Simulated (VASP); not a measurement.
# KZr4As3 (R-3m) in VASP: further runs

Runs on KZr4As3. Level: PBEsol. Tasks: single point, relaxation of cell and atoms.

Program: VASP 6.6.1. These are calculated values, not measurements. Logs are shortened: lines on timing, memory, paths and dates and some standing lists are left out, and cuts for length are marked.

## Step 1: The cell of the first run

Symmetry: R-3m, No. 166, trigonal system. Conventional cell: a = 4.369 Å, b = 4.369 Å, c = 36.314 Å, α = 90.00°, β = 90.00°, γ = 120.00°. Within 3.5 Å of Zr (site symmetry 3m) lie 4 As at 2.69 to 2.81 Å and 3 Zr at 3.14 Å. Within 3.5 Å of Zr (site symmetry 3m) lie 4 As at 2.69 to 2.79 Å and 6 Zr at 3.14 Å. As (site symmetry 3m) has 4 Zr at 2.69 to 2.79 Å and 3 K at 3.43 Å within 3.5 Å. As (site symmetry -3m) has 8 Zr at 2.69 to 2.81 Å within 3.5 Å. K (site symmetry -3m) has 6 As at 3.43 Å and 6 Zr at 4.11 Å and 6 K at 4.37 Å within 4.5 Å.

## Step 2: Single point, PBEsol

File INCAR:

```
SYSTEM = KZr4As3
PREC = Accurate ; ENCUT = 520
EDIFF = 1E-6 ; ISMEAR = -1
SIGMA = 0.1 ; LREAL = .FALSE.
LASPH = .TRUE. ; NELM = 100
ALGO = Normal ; ISIF = 2
LWAVE = .FALSE. ; LCHARG = .FALSE.
GGA = PS ; NBANDS = 46
```

File KPOINTS:

```
regular mesh
0
G
  5 5 5
  0 0 0
```

File POSCAR:

```
KZr4As3
1.0
    2.1844733409      3.7836188142      0.0000000547
   -2.1844733409      3.7836188142      0.0000000547
    0.0000000000     -2.5224127178     12.1046838816
Zr As K
4 3 1
Direct
    0.0773133666      0.0773133666      0.2319400997
    0.9226866334      0.9226866334      0.7680599003
    0.3074703084      0.3074703084      0.9224109251
    0.6925296916      0.6925296916      0.0775890749
    0.2305337980      0.2305337980      0.6916013939
    0.7694662020      0.7694662020      0.3083986061
    0.0000000000      0.0000000000      0.0000000000
    0.5000000000      0.5000000000      0.5000000000
```

Potentials or basis: VASP PAW PBE potentials, release 64 (Zr_sv, As, K_sv).

Run with:

```bash
cat potpaw_PBE.64/Zr_sv/POTCAR potpaw_PBE.64/As/POTCAR potpaw_PBE.64/K_sv/POTCAR > POTCAR
mpirun -np 1 vasp_std > vasp.out
```

OUTCAR:

```text
SYSTEM = KZr4As3
   PREC = Accurate
   ENCUT = 520
   EDIFF = 1E-6
   ISMEAR = -1
   LREAL = .FALSE.
   LASPH = .TRUE.
   NELM = 100
   ISIF = 2
   GGA = PS

 ion  position               nearest neighbor table
   1  0.077  0.077  0.232-   6 2.69   6 2.69   6 2.69   7 2.81   4 3.14   4 3.14   4 3.14
   2  0.923  0.923  0.768-   5 2.69   5 2.69   5 2.69   7 2.81   3 3.14   3 3.14   3 3.14
   3  0.307  0.307  0.922-   7 2.69   7 2.69   7 2.69   5 2.79   2 3.14   2 3.14   2 3.14   4 3.14
                             4 3.14   4 3.14
   4  0.693  0.693  0.078-   7 2.69   7 2.69   7 2.69   6 2.79   1 3.14   1 3.14   1 3.14   3 3.14
                             3 3.14   3 3.14
   5  0.231  0.231  0.692-   2 2.69   2 2.69   2 2.69   3 2.79
   6  0.769  0.769  0.308-   1 2.69   1 2.69   1 2.69   4 2.79
   7  0.000  0.000  0.000-   4 2.69   4 2.69   3 2.69   3 2.69   3 2.69   4 2.69   1 2.81   2 2.81

   8  0.500  0.500  0.500-

  LATTYP: Found a trigonal (rhomboedric) cell.
 ALAT       =    12.3647053257
 COS(alpha) =     0.9375753736

  Lattice vectors:

 A1 = (  -2.1844733409,   1.2612060964,  12.1046839363)
 A2 = (   0.0000000000,  -2.5224127178,  12.1046838816)
 A3 = (   2.1844733409,   1.2612060964,  12.1046839363)

Analysis of symmetry for initial positions (statically):
=====================================================================
 Subroutine PRICEL returns:
 Original cell was already a primitive cell.

 Routine SETGRP: Setting up the symmetry group for a
 trigonal (rhombohedral) supercell.

 Subroutine GETGRP returns: Found 12 space group operations
 (whereof 12 operations were pure point group operations)
 out of a pool of 12 trial point group operations.

The static configuration has the point symmetry D_3d.

Analysis of symmetry for dynamics (positions and initial velocities):
=====================================================================
 Subroutine PRICEL returns:
 Original cell was already a primitive cell.

 Routine SETGRP: Setting up the symmetry group for a
 trigonal (rhombohedral) supercell.

 Subroutine GETGRP returns: Found 12 space group operations
 (whereof 12 operations were pure point group operations)
 out of a pool of 12 trial point group operations.

The dynamic configuration has the point symmetry D_3d.

 Subroutine INISYM returns: Found 12 space group operations
 (whereof 12 operations are pure point group operations),
 and found     1 'primitive' translations

----------------------------------------------------------------------------------------

                                     Primitive cell

  volume of cell :     200.0956

  direct lattice vectors                    reciprocal lattice vectors
     2.184473341  3.783618814  0.000000055     0.228888122  0.132148618  0.027537551
    -2.184473341  3.783618814  0.000000055    -0.228888122  0.132148618  0.027537551
     0.000000000 -2.522412718 12.104683882     0.000000000 -0.000000001  0.082612649

  length of vectors
     4.368946682  4.368946682 12.364705326     0.265727956  0.265727956  0.082612649

  position of ions in fractional coordinates (direct lattice)
     0.077313367  0.077313367  0.231940100
     0.922686633  0.922686633  0.768059900
     0.307470308  0.307470308  0.922410925
     0.692529692  0.692529692  0.077589075
     0.230533798  0.230533798  0.691601394
     0.769466202  0.769466202  0.308398606
     0.000000000  0.000000000  0.000000000
     0.500000000  0.500000000  0.500000000

  ion indices of the primitive-cell ions
   primitive index   ion index
                 1           1
                 2           2
                 3           3
                 4           4
                 5           5
                 6           6
                 7           7
                 8           8

----------------------------------------------------------------------------------------

 KPOINTS: regular mesh

Automatic generation of k-mesh.
 Grid dimensions read from file:
 generate k-points for:    5    5    5

 Generating k-lattice:

  Cartesian coordinates                     Fractional coordinates (reciprocal lattice)
     0.045777624  0.026429724  0.005507510     0.200000000 -0.000000000  0.000000000
    -0.045777624  0.026429724  0.005507510    -0.000000000  0.200000000  0.000000000
     0.000000000 -0.000000000  0.016522530    -0.000000000 -0.000000000  0.200000000

  Length of vectors
     0.053145591  0.053145591  0.016522530

  Shift w.r.t. Gamma in fractional coordinates (k-lattice)
     0.000000000  0.000000000  0.000000000

 Subroutine IBZKPT returns following result:
 ===========================================

 Found     19 irreducible k-points:

 Following reciprocal coordinates:
            Coordinates               Weight
  0.000000  0.000000  0.000000      1.000000
  0.200000 -0.000000  0.000000      6.000000
  0.400000 -0.000000  0.000000      6.000000
  0.200000  0.200000  0.000000      6.000000
  0.400000  0.200000  0.000000     12.000000
 -0.400000  0.200000 -0.000000     12.000000
[... 11 lines left out ...]
  0.000000  0.000000  0.400000      2.000000
  0.200000 -0.000000  0.400000      6.000000
   k-points           NKPTS =     19   k-points in BZ     NKDIM =     19   number of bands    NBANDS=     46
   number of dos      NEDOS =    301   number of ions     NIONS =      8
   total plane-waves  NPLWV =  98304
   dimension x,y,z NGX =    32 NGY =   32 NGZ =   96
   dimension x,y,z NGXF=    64 NGYF=   64 NGZF=  192
   ions per type =               4   3   1
   NGX,Y,Z   is equivalent  to a cutoff of  12.18, 12.18, 12.91 a.u.
   NGXF,Y,Z  is equivalent  to a cutoff of  24.35, 24.35, 25.81 a.u.
 SYSTEM =  KZr4As3
   PREC   = accura    normal or accurate (medium, high low for compatibility)
   ISTART =      0    job   : 0-new  1-cont  2-samecut
   ICHARG =      2    charge: 1-file 2-atom 10-const
   ISPIN  =      1    spin polarized calculation?
   LNONCOLLINEAR =      F non collinear calculations
   LSORBIT =      F    spin-orbit coupling
   LASPH  =      T    aspherical Exc in radial PAW
   ENCUT  =  520.0 eV  38.22 Ry    6.18 a.u.   8.12  8.12 22.99*2*pi/ulx,y,z
   NELM   =    100;   NELMIN=  2; NELMDL= -5     # of ELM steps
   EDIFF  = 0.1E-05   stopping-criterion for ELM
   LREAL  =      F    real-space projection
   EDIFFG = 0.1E-04   stopping-criterion for IOM
   NSW    =      0    number of steps for IOM
   IBRION =     -1    ionic relax: 0-MD 1-quasi-New 2-CG
   NFREE  =      0    steps in history (QN), initial steepest desc. (CG)
   ISIF   =      2    stress and relaxation
   ISYM   =      2    0-nonsym 1-usesym 2-fastsym
   POTIM  = 0.5000    time-step for ionic-motion
   TEBEG  =    0.0;   TEEND  =   0.0 temperature during run
   PSTRESS=    0.0 pullay stress
   NELECT =      72.0000    total number of electrons
   NUPDOWN=      -1.0000    fix difference up-down
   EMIN   =  10.00;   EMAX   =-10.00  energy-range for DOS
   EFERMI =   0.00;   METHOD = LEGACY
   ISMEAR =    -1;   SIGMA  =   0.10  broadening in eV -4-tet -1-fermi 0-gaus
   EFERMI_NEDOS =   21; number of points for ismear=-14 and -15
   IALGO  =     38    algorithm
   IMIX   =      4    mixing-type and parameters
     AMIX     =   0.40;   BMIX     =  1.00
     AMIX_MAG =   1.60;   BMIX_MAG =  1.00
  volume/ion in A,a.u.               =      25.01       168.79
  Fermi-wavevector in a.u.,A,eV,Ry     =   1.164411  2.200419 18.447514  1.355854
  Thomas-Fermi vector in A             =   2.300950
   LORBIT       =      0    0 simple, 1 ext, 2 COOP (PROOUT), +10 PAW based schemes
   GGA     = PS    functional components
   LHFCALC =     F    Hartree Fock is set to
   AEXX    =    0.0000 exact exchange contribution
   IVDW    =     0    specifies the selected vdW correction
   LEPSILON=     F    determine dielectric tensor
   LRPA    =     F    only Hartree local field effects (RPA)
 non-spin polarized calculation
  energy-cutoff  :      520.00
  volume of cell :      200.10
 maximum number of plane-waves:      5409
   NGX = 17   NGY = 17   NGZ = 45

 number of electron      71.9999999 magnetization

 Free energy of the ion-electron system (eV)
  ---------------------------------------------------
  ext. energy  EPLUGINS =         0.00000000
  ---------------------------------------------------
  free energy    TOTEN  =       -57.84389655 eV

  energy without entropy =      -57.62244494  energy(sigma->0) =      -57.73317075

 E-fermi :   5.8191     XC(G=0):  -9.8606

 val. band max:        5.7909891821   @ k =   0.2000   0.2000   0.0000
 cond. band min:       5.8824296085   @ k =   0.4000   0.2000   0.2000
 fundamental gap:      0.0914404264
 Fermi energy:         5.8190508920

 k-point     1 :       0.0000    0.0000    0.0000
  band No.  band energies     occupation
      1     -43.2628      2.00000
      2     -43.2622      2.00000
      3     -42.6846      2.00000
      4     -42.5909      2.00000
      5     -24.7742      2.00000
      6     -21.3988      2.00000
[... 38 lines left out ...]
     45       8.6075      0.00000
     46       9.0290      0.00000

 k-point     2 :       0.2000   -0.0000    0.0000
  band No.  band energies     occupation
      1     -43.2610      2.00000
      2     -43.2606      2.00000
      3     -42.6773      2.00000
      4     -42.5991      2.00000
      5     -24.7714      2.00000
      6     -21.4221      2.00000
[... 38 lines left out ...]
     45       8.5908      0.00000
     46       8.7567      0.00000

 k-point     3 :       0.4000   -0.0000    0.0000
  band No.  band energies     occupation
      1     -43.2581      2.00000
      2     -43.2580      2.00000
      3     -42.6598      2.00000
      4     -42.6179      2.00000
      5     -24.7668      2.00000
      6     -21.4759      2.00000
[... 773 lines left out ...]
     45       8.6479      0.00000
     46       9.0614      0.00000

 k-point    19 :       0.2000   -0.0000    0.4000
  band No.  band energies     occupation
      1     -43.2610      2.00000
      2     -43.2606      2.00000
      3     -42.6773      2.00000
      4     -42.5991      2.00000
      5     -24.7714      2.00000
      6     -21.4221      2.00000
[... 38 lines left out ...]
     45       8.5349      0.00000
     46       8.8149      0.00000

------------------------ aborting loop because EDIFF is reached ----------------------------------------

  FORCE on cell =-STRESS in cart. coord.  units (eV):
  Direction    XX          YY          ZZ          XY          YZ          ZX
  --------------------------------------------------------------------------------------
  -------------------------------------------------------------------------------------
  Total        0.2975242      0.2975242      0.2884181      0.0000000      0.0000000      0.0000000
  in kB        2.3822941      2.3822941      2.3093805      0.0000000      0.0000000      0.0000000
  external PRESSURE =       2.3579896 kB  Pullay stress =       0.0000000 kB

 VOLUME and BASIS-vectors are now :
 -----------------------------------------------------------------------------
  energy-cutoff  :      520.00
  volume of cell :      200.10
      direct lattice vectors                 reciprocal lattice vectors
     2.184473341  3.783618814  0.000000055     0.228888122  0.132148618  0.027537551
    -2.184473341  3.783618814  0.000000055    -0.228888122  0.132148618  0.027537551
     0.000000000 -2.522412718 12.104683882     0.000000000 -0.000000001  0.082612649

 POSITION                                       TOTAL-FORCE (eV/Angst)
 -----------------------------------------------------------------------------------
      0.00000     -0.00000      2.80756        -0.000000     -0.000000      0.001462
      0.00000      5.04482      9.29712        -0.000000      0.000000     -0.001462
      0.00000     -0.00000     11.16549        -0.000000     -0.000000      0.001615
      0.00000      5.04483      0.93919        -0.000000      0.000000     -0.001615
      0.00000     -0.00000      8.37162        -0.000000      0.000000     -0.026131
      0.00000      5.04483      3.73307        -0.000000     -0.000000      0.026131
      0.00000      0.00000      0.00000        -0.000000      0.000000      0.000000
      0.00000      2.52241      6.05234         0.000000      0.000000      0.000000
 -----------------------------------------------------------------------------------
    total drift:                               -0.000000     -0.000000      0.000000

  FREE ENERGIE OF THE ION-ELECTRON SYSTEM (eV)
  ---------------------------------------------------
  free  energy   TOTEN  =       -57.8438965547 eV

  energy  without entropy=      -57.6224449392  energy(sigma->0) =      -57.73317075
```

Run time: 3.8 min. Hardware: 1 thread of AMD EPYC 7R13 (Zen 3), shared host; peak memory 0.35 GiB.

What came out:

| Item | Value |
| --- | --- |
| Free energy | -57.8439 eV |
| Pressure | 0.2 GPa |
| Largest force | 0.026 eV/Å |
| Band gap on the k mesh | zero (bands 36 and 37 overlap by 0.42 eV) |

Forces on the atoms (eV/Å):
```
Zr   0.000  0.000  0.001
Zr   0.000  0.000 -0.001
Zr   0.000  0.000  0.002
Zr   0.000  0.000 -0.002
As   0.000  0.000 -0.026
As   0.000  0.000  0.026
As   0.000  0.000  0.000
K    0.000  0.000  0.000
```

Caveat: the PAW data sets were made with another functional, which shifts forces and pressure a little.

## Step 3: Single point, PBEsol

File INCAR:

```
SYSTEM = KZr4As3
ALGO = Normal
EDIFF = 1E-7
ENCUT = 520
GGA = PS
ISIF = 2
ISMEAR = -1
LASPH = .True.
LCHARG = .False.
LREAL = .False.
LWAVE = .False.
NBANDS = 46
NELM = 80
PREC = Accurate
SIGMA = 0.1
```

File KPOINTS:

```
k-points
0
Gamma
  5 5 5
  0 0 0
```

File POSCAR:

```
KZr4As3
1.0
    2.1844725958      3.7836175236      0.0000000547
   -2.1844725958      3.7836175236      0.0000000547
    0.0000000000     -2.5224118574     12.1046893086
Zr As K
4 3 1
Direct
    0.0773133829      0.0773133829      0.2319401488
    0.9226866171      0.9226866171      0.7680598512
    0.3074702908      0.3074702908      0.9224108724
    0.6925297092      0.6925297092      0.0775891276
    0.2305337842      0.2305337842      0.6916013525
    0.7694662158      0.7694662158      0.3083986475
    0.0000000000      0.0000000000      0.0000000000
    0.5000000000      0.5000000000      0.5000000000
```

Potentials or basis: VASP PAW PBE potentials, release 64 (Zr_sv, As, K_sv).

Run with:

```bash
cat potpaw_PBE.64/Zr_sv/POTCAR potpaw_PBE.64/As/POTCAR potpaw_PBE.64/K_sv/POTCAR > POTCAR
mpirun -np 1 vasp_std > vasp.out
```

Run time: 4.4 min. Hardware: 1 thread of AMD EPYC 7R13 (Zen 3), shared host; peak memory 0.36 GiB.

It converged, with:

```yaml
Free_energy: -57.8439 eV
Pressure: 0.2 GPa
Largest_force: 0.026 eV/Å
Band_gap_on_the_k_mesh: zero (bands 36 and 37 overlap by 0.42 eV)
```

Forces on the atoms (eV/Å):
```
Zr   0.000  0.000  0.002
Zr   0.000  0.000 -0.002
Zr   0.000  0.000  0.002
Zr   0.000  0.000 -0.002
As   0.000  0.000 -0.026
As   0.000  0.000  0.026
As   0.000  0.000  0.000
K    0.000  0.000  0.000
```

Levels at points of the mesh, in eV from the Fermi level:
| k point | band 33 | band 34 | band 35 | band 36 | band 37 | band 38 | band 39 | band 40 |
| --- | --- | --- | --- | --- | --- | --- | --- | --- |
| (0.00, 0.00, 0.00) | -1.44 | -1.44 | 0.27 | 0.27 | 0.45 | 1.11 | 1.39 | 1.39 |

Caveat: the PAW data sets were made with another functional, which shifts forces and pressure a little.

## Step 4: Relaxation of cell and atoms, PBEsol

This run uses another cell than the first one, of 23.15 Å³/atom.

File INCAR:

```
SYSTEM = KZr4As3
ALGO = Normal ; EDIFF = 1E-6
EDIFFG = -0.01 ; ENCUT = 600
GGA = PS ; IBRION = 2
ISIF = 3 ; ISMEAR = -1
LASPH = .TRUE. ; LCHARG = .FALSE.
LREAL = .FALSE. ; LWAVE = .FALSE.
NELM = 60 ; NSW = 60
PREC = Accurate ; SIGMA = 0.1
```

File KPOINTS:

```
k-points
0
G
  5 5 5
  0 0 0
```

File POSCAR:

```
KZr4As3
1.0
    2.1532910000      3.7296040000      0.0000000000
   -2.1532910000      3.7296040000      0.0000000000
    0.0000000000     -2.4864030000     11.5287810000
Zr As K
4 3 1
Direct
    0.0891800000      0.0891800000      0.2675400000
    0.9108200000      0.9108200000      0.7324600000
    0.3014100000      0.3014100000      0.9042300000
    0.6985900000      0.6985900000      0.0957700000
    0.2277500000      0.2277500000      0.6832500000
    0.7722500000      0.7722500000      0.3167500000
    0.0000000000      0.0000000000      0.0000000000
    0.5000000000      0.5000000000      0.5000000000
```

Run with:

```bash
cat potpaw_PBE.64/Zr_sv/POTCAR potpaw_PBE.64/As/POTCAR potpaw_PBE.64/K_sv/POTCAR > POTCAR
mpirun -np 1 vasp_std > vasp.out
```

Wall time 59 min (1 thread of AMD EPYC 7R13 (Zen 3), shared host); peak memory 0.44 GiB.

The run converged. Its results:

```
Free energy                           : -57.8411 eV
Relaxed volume                        : 25.07 Å³/atom
Relaxed cell                          : a = 4.373 Å, b = 4.373 Å, c = 12.375 Å, α = 100.18°, β = 100.18°, γ = 60.00°
Space group after relaxing (to 0.1 Å) : R-3m (No. 166)
Energy gained by relaxing             : 159.5 meV/atom
Ionic steps                           : 21
Pressure after relaxing               : 0.0 GPa
Largest force after relaxing          : 0.009 eV/Å
Band gap on the k mesh                : zero (bands 36 and 37 overlap by 0.41 eV)
```

Forces in eV/Å, atoms in the order of the input:
```
Zr   0.000  0.000 -0.009
Zr   0.000  0.000  0.009
Zr   0.000  0.000 -0.008
Zr   0.000  0.000  0.008
As   0.000  0.000  0.004
As   0.000  0.000 -0.004
As   0.000  0.000  0.000
K    0.000  0.000  0.000
```

The path:
```tsv
step	energy change (eV)	largest force (eV/Å)	pressure (GPa)	volume (Å³)
1	0.0000	2.0759	6.23	185.17
2	-0.4443	1.2905	-6.10	210.37
3	-0.6088	1.4685	-2.63	201.03
4	-0.9285	1.1502	-1.10	195.71
5	-1.0554	0.5321	1.18	189.81
6	-1.0562	0.5921	0.98	190.27
7	-1.1192	0.6376	-0.18	193.22
8	-1.1213	0.6737	-0.39	193.87
9	-1.1748	0.4361	0.42	193.52
10	-1.2050	0.4581	1.63	193.04
11	-1.2366	0.3628	1.06	195.09
12	-1.2719	0.0916	-0.48	201.31
13	-1.2722	0.1098	-0.36	200.79
14	-1.2742	0.0818	-0.13	200.50
15	-1.2746	0.0890	0.03	200.30
16	-1.2752	0.0599	0.04	200.32
17	-1.2758	0.0161	0.05	200.39
18	-1.2758	0.0165	-0.03	200.58
19	-1.2758	0.0165	-0.02	200.58
20	-1.2758	0.0118	-0.02	200.58
21	-1.2759	0.0089	0.00	200.59
```

Final structure:
```yaml
crystal:
  lattice:
    - [2.18628, 3.78674, 0.00000]
    - [-2.18628, 3.78674, 0.00000]
    - [0.00000, -2.52450, 12.11461]
  atoms:
    - { symbol: Zr, position: [0.07735, 0.07735, 0.23204] }
    - { symbol: Zr, position: [0.92265, 0.92265, 0.76796] }
    - { symbol: Zr, position: [0.30747, 0.30747, 0.92241] }
    - { symbol: Zr, position: [0.69253, 0.69253, 0.07759] }
    - { symbol: As, position: [0.23048, 0.23048, 0.69145] }
    - { symbol: As, position: [0.76952, 0.76952, 0.30855] }
    - { symbol: As, position: [0.00000, 0.00000, 0.00000] }
    - { symbol: K, position: [0.50000, 0.50000, 0.50000] }
```

Levels at points of the mesh, in eV from the Fermi level:
```csv
k point,band 34,band 35,band 36,band 37,band 38,band 39
"(0.00, 0.00, 0.00)",-1.43,0.27,0.27,0.44,1.11,1.39
```

Caveat: the PAW data sets were made with another functional, which shifts forces and pressure a little.

The gap in the log of VASP goes by the Fermi energy; the results here count the filled bands.